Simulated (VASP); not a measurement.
# Zr6C7 (an interface model) in VASP: single point with PBEsol+D4

Aim: the single point of Zr6C7 (an interface model) with PBEsol+D4.

Everything below comes from runs of VASP 6.6.1. Logs are shortened: lines on timing, memory, paths and dates and some standing lists are left out, and cuts for length are marked.

### 1 The cell of the first run

The cell holds layers of an interface, 26 atoms: a = 6.500 Å, b = 6.500 Å, c = 21.991 Å, α = 90.00°, β = 90.00°, γ = 120.00°.

### 2 Single point, PBEsol+D4

The input, INCAR:

```
ALGO = Normal
DIPOL = 0.5 0.5 0.544
EDIFF = 1E-6
ENCUT = 520
GGA = PS
GGA_COMPAT = False
IDIPOL = 3
ISIF = 2
ISMEAR = 1
IVDW = 13
LASPH = True
LCHARG = False
LDIPOL = True
LREAL = False
LWAVE = False
NBANDS = 119
NELM = 120
NELMDL = -8
PREC = Accurate
SIGMA = 0.1
```

The input, KPOINTS:

```
k-points
0
Gamma
  4 4 1
```

The input, POSCAR:

```
Zr6C7
1.0
    6.1421700958      2.1277101349      0.0000000000
   -4.9137360766      4.2554202698      0.0000000000
    0.0000000000      0.0000000000     21.9912758565
Zr C
12 14
Direct
    0.1666666667      0.3333333333      0.3183080439
    0.1666666667      0.8333333333      0.3183080439
    0.6666666667      0.3333333333      0.3183080439
    0.6666666667      0.8333333333      0.3183080439
    0.3309165032      0.6577323112      0.4251992512
    0.3333333333      0.1666666667      0.4274793569
    0.8422676888      0.6731841920      0.4251992512
    0.8268158080      0.1690834968      0.4251992512
    0.1444319260      0.3105962303      0.5442792909
    0.1894037697      0.8338356957      0.5442792909
    0.6661643043      0.3555680740      0.5442792909
    0.6666666667      0.8333333333      0.5389317196
    0.0960323379      0.1187008693      0.6446397232
    0.2380504040      0.5459440075      0.6410223863
    0.3812991307      0.9773314686      0.6446397232
    0.5226685314      0.4039676621      0.6446397232
    0.6666666667      0.8333333333      0.6436780744
    0.8078936035      0.2619495960      0.6410223863
    0.9540559925      0.6921063965      0.6410223863
    0.1438480987      0.9277929139      0.6472255399
    0.2839448152      0.3561519013      0.6472255399
    0.4295271101      0.7869093022      0.6390967083
    0.5722070861      0.2160551848      0.6472255399
    0.7130906978      0.6426178079      0.6390967083
    0.8573821921      0.0704728899      0.6390967083
    0.0000000000      0.5000000000      0.6376959623
```

Potentials or basis: VASP PAW PBE potentials, release 64 (Zr_sv, C).

Started as:

```sh
$ cat potpaw_PBE.64/Zr_sv/POTCAR potpaw_PBE.64/C/POTCAR > POTCAR
$ mpirun -np 1 vasp_std > vasp.out
```

OUTCAR:

```text
EDIFF = 1E-6
   ENCUT = 520
   GGA = PS
   ISIF = 2
   ISMEAR = 1
   IVDW = 13
   LASPH = True
   LREAL = False
   NELM = 120
   NELMDL = -8
   PREC = Accurate

 ion  position               nearest neighbor table
   1  0.167  0.333  0.318-   5 2.98   8 3.03   6 3.05   4 3.25   4 3.25   2 3.25   2 3.25   3 3.25
                             3 3.25
   2  0.167  0.833  0.318-   7 2.98   5 3.03   6 3.05   3 3.25   3 3.25   1 3.25   1 3.25   4 3.25
                             4 3.25
   3  0.667  0.333  0.318-   8 2.98   7 3.03   6 3.05   2 3.25   2 3.25   4 3.25   4 3.25   1 3.25
                             1 3.25
   4  0.667  0.833  0.318-   7 3.02   5 3.02   8 3.02   1 3.25   1 3.25   3 3.25   3 3.25   2 3.25
                             2 3.25
   5  0.331  0.658  0.425-   1 2.98   4 3.02   2 3.03  12 3.14  10 3.17   6 3.20   8 3.23   7 3.23
                             9 3.27   8 3.27   7 3.27   6 3.30
   6  0.333  0.167  0.427-   1 3.05   2 3.05   3 3.05   9 3.18  11 3.18  10 3.18   5 3.20   7 3.20
                             8 3.20   8 3.30   7 3.30   5 3.30
   7  0.842  0.673  0.425-   2 2.98   4 3.02   3 3.03  12 3.14  11 3.17   6 3.20   8 3.23   5 3.23
                            10 3.27   8 3.27   5 3.27   6 3.30
   8  0.827  0.169  0.425-   3 2.98   4 3.02   1 3.03  12 3.14   9 3.17   6 3.20   5 3.23   7 3.23
                            11 3.27   5 3.27   7 3.27   6 3.30
   9  0.144  0.311  0.544-  21 2.40  13 2.48  14 2.51  25 2.71  26 2.79  18 2.95  12 3.11   8 3.17
                             6 3.18  10 3.26  11 3.26  10 3.26  11 3.26   5 3.27  12 3.40
  10  0.189  0.834  0.544-  20 2.40  15 2.48  19 2.51  22 2.71  26 2.79  14 2.95  12 3.11   5 3.17
                             6 3.18  11 3.26   9 3.26  11 3.26   9 3.26   7 3.27  12 3.40
  11  0.666  0.356  0.544-  23 2.40  16 2.48  18 2.51  24 2.71  26 2.79  19 2.95  12 3.11   7 3.17
                             6 3.18  10 3.26   9 3.26  10 3.26   9 3.26   8 3.27  12 3.40
  12  0.667  0.833  0.539-  17 2.30  24 2.62  25 2.62  22 2.62  11 3.11   9 3.11  10 3.11   7 3.14
                             5 3.14   8 3.14  10 3.40   9 3.40  11 3.40
  13  0.096  0.119  0.645-  21 1.41  20 1.42  25 1.43   9 2.48
  14  0.238  0.546  0.641-  21 1.41  26 1.42  22 1.43   9 2.51  10 2.95
  15  0.381  0.977  0.645-  20 1.41  23 1.42  22 1.43  10 2.48
  16  0.523  0.404  0.645-  23 1.41  21 1.42  24 1.43  11 2.48
  17  0.667  0.833  0.644-  24 1.42  25 1.42  22 1.42  12 2.30
  18  0.808  0.262  0.641-  23 1.41  26 1.42  25 1.43  11 2.51   9 2.95
  19  0.954  0.692  0.641-  20 1.41  26 1.42  24 1.43  10 2.51  11 2.95
  20  0.144  0.928  0.647-  15 1.41  19 1.41  13 1.42  10 2.40
  21  0.284  0.356  0.647-  13 1.41  14 1.41  16 1.42   9 2.40
  22  0.430  0.787  0.639-  17 1.42  15 1.43  14 1.43  12 2.62  10 2.71
  23  0.572  0.216  0.647-  16 1.41  18 1.41  15 1.42  11 2.40
  24  0.713  0.643  0.639-  17 1.42  16 1.43  19 1.43  12 2.62  11 2.71
  25  0.857  0.070  0.639-  17 1.42  13 1.43  18 1.43  12 2.62   9 2.71
  26  0.000  0.500  0.638-  18 1.42  19 1.42  14 1.42  10 2.79  11 2.79   9 2.79

  LATTYP: Found a hexagonal cell.
 ALAT       =     6.5002618335
 C/A-ratio  =     3.3831369289

  Lattice vectors:

[... 183 lines left out ...]
   LORBIT       =      0    0 simple, 1 ext, 2 COOP (PROOUT), +10 PAW based schemes
   GGA     = PS    functional components
   LHFCALC =     F    Hartree Fock is set to
   AEXX    =    0.0000 exact exchange contribution
   IVDW    =    13    specifies the selected vdW correction
   LEPSILON=     F    determine dielectric tensor
   LRPA    =     F    only Hartree local field effects (RPA)
 non-spin polarized calculation
 Methfessel and Paxton  Order N= 1 SIGMA  =   0.10
  energy-cutoff  :      520.00
  volume of cell :      804.72
 maximum number of plane-waves:     21720
   NGX = 25   NGY = 25   NGZ = 81

 dipolmoment           0.000000      0.000000      2.115182 electrons x Angstroem

 number of electron     200.0000006 magnetization

 dipolmoment           0.000000      0.000000     -0.110636 electrons x Angstroem

 Free energy of the ion-electron system (eV)
  ---------------------------------------------------
  ext. energy  EPLUGINS =         0.00000000
  ---------------------------------------------------
  free energy    TOTEN  =      -239.39070752 eV

  energy without entropy =     -239.39574339  energy(sigma->0) =     -239.39238614

 E-fermi :   1.9460     XC(G=0):  -5.8895

 val. band max:        1.9407470439   @ k =   0.5000   0.0000   0.0000
 cond. band min:       1.9508556846   @ k =   0.2500   0.0000   0.0000
 fundamental gap:      0.0101086407
 Fermi energy:         1.9460433321

 k-point     1 :       0.0000    0.0000    0.0000
  band No.  band energies     occupation
      1     -46.8908      2.00000
      2     -46.8050      2.00000
      3     -46.8050      2.00000
      4     -46.7968      2.00000
      5     -46.7926      2.00000
      6     -46.7260      2.00000
[... 449 lines left out ...]
    111       3.0490     -0.00000
    112       3.0877     -0.00000
 [bands above 112 left out]

------------------------ aborting loop because EDIFF is reached ----------------------------------------

 vacuum level on the upper side and lower side of the slab       (xc-potential included)        -0.555        -0.117

  DFT-D4 for vdW energy calculation

  Edisp (eV):   -2.14893

  FORCE on cell =-STRESS in cart. coord.  units (eV):
  Direction    XX          YY          ZZ          XY          YZ          ZX
  --------------------------------------------------------------------------------------
  -------------------------------------------------------------------------------------
  Total       3.66307     3.66307     0.75273     0.00000     0.00000    -0.00000
  in kB       7.29312     7.29312     1.49867     0.00000     0.00000    -0.00000
  external pressure =        5.36 kB  Pullay stress =        0.00 kB

 VOLUME and BASIS-vectors are now :
 -----------------------------------------------------------------------------
  energy-cutoff  :      520.00
  volume of cell :      804.72
      direct lattice vectors                 reciprocal lattice vectors
     6.142170096  2.127710135  0.000000000     0.116292076  0.134282523  0.000000000
    -4.913736077  4.255420270  0.000000000    -0.058146038  0.167853154  0.000000000
     0.000000000  0.000000000 21.991275856     0.000000000  0.000000000  0.045472578

 POSITION                                       TOTAL-FORCE (eV/Angst)
 -----------------------------------------------------------------------------------
     -0.61422      1.77309      7.00000         0.000198     -0.135010     -0.004352
     -3.07109      3.90080      7.00000         0.116823      0.067676     -0.004352
      2.45687      2.83695      7.00000        -0.117021      0.067334     -0.004352
      0.00000      4.96466      7.00000         0.000000      0.000000     -0.051778
     -1.19938      3.50302      9.35067         0.026881      0.005799      0.007083
      1.22843      1.41847      9.40082         0.000000      0.000000     -0.007943
[... 18 lines left out ...]
      4.91990      2.12415     14.05455         0.007917      0.003250      0.019270
     -2.45687      2.12771     14.02375         0.000000      0.000000      0.033909
 -----------------------------------------------------------------------------------
    total drift:                                0.000005     -0.000002      0.000023

  FREE ENERGIE OF THE ION-ELECTRON SYSTEM (eV)
  ---------------------------------------------------
  free  energy   TOTEN  =      -241.5396400425 eV

  energy  without entropy=     -241.5446759083  energy(sigma->0) =     -241.54131866

 vacuum level on the upper side and lower side of the slab         5.429         5.872
```

Wall time 27 min (1 thread of Oxide Virtual Turin-like, shared host); peak memory 0.85 GiB.

What came out:

```yaml
Free_energy: -241.5396 eV
Largest_force: 0.135 eV/Å
Band_gap_on_the_k_mesh: zero (bands 100 and 101 overlap by 0.65 eV)
Dispersion_energy_per_atom: -0.083 eV
```

Forces in eV/Å, atoms in the order of the input:
```
Zr   0.000 -0.135 -0.004
Zr   0.117  0.068 -0.004
Zr  -0.117  0.067 -0.004
Zr   0.000  0.000 -0.052
Zr   0.027  0.006  0.007
Zr   0.000  0.000 -0.008
Zr  -0.018  0.020  0.007
Zr  -0.008 -0.026  0.007
Zr  -0.066 -0.004 -0.082
Zr   0.037 -0.055 -0.082
Zr   0.029  0.059 -0.082
Zr   0.000  0.000 -0.022
C   -0.024  0.014  0.031
C   -0.033  0.033  0.004
C    0.000 -0.028  0.031
C    0.024  0.014  0.031
C    0.000  0.000  0.029
C    0.045  0.012  0.004
C   -0.012 -0.045  0.004
C   -0.002 -0.007  0.031
C   -0.005  0.006  0.031
C   -0.007  0.005  0.019
C    0.008  0.002  0.031
C   -0.001 -0.008  0.019
C    0.008  0.003  0.019
C    0.000  0.000  0.034
```

Caveat: the PAW data sets were made with another functional, which shifts forces and pressure a little.
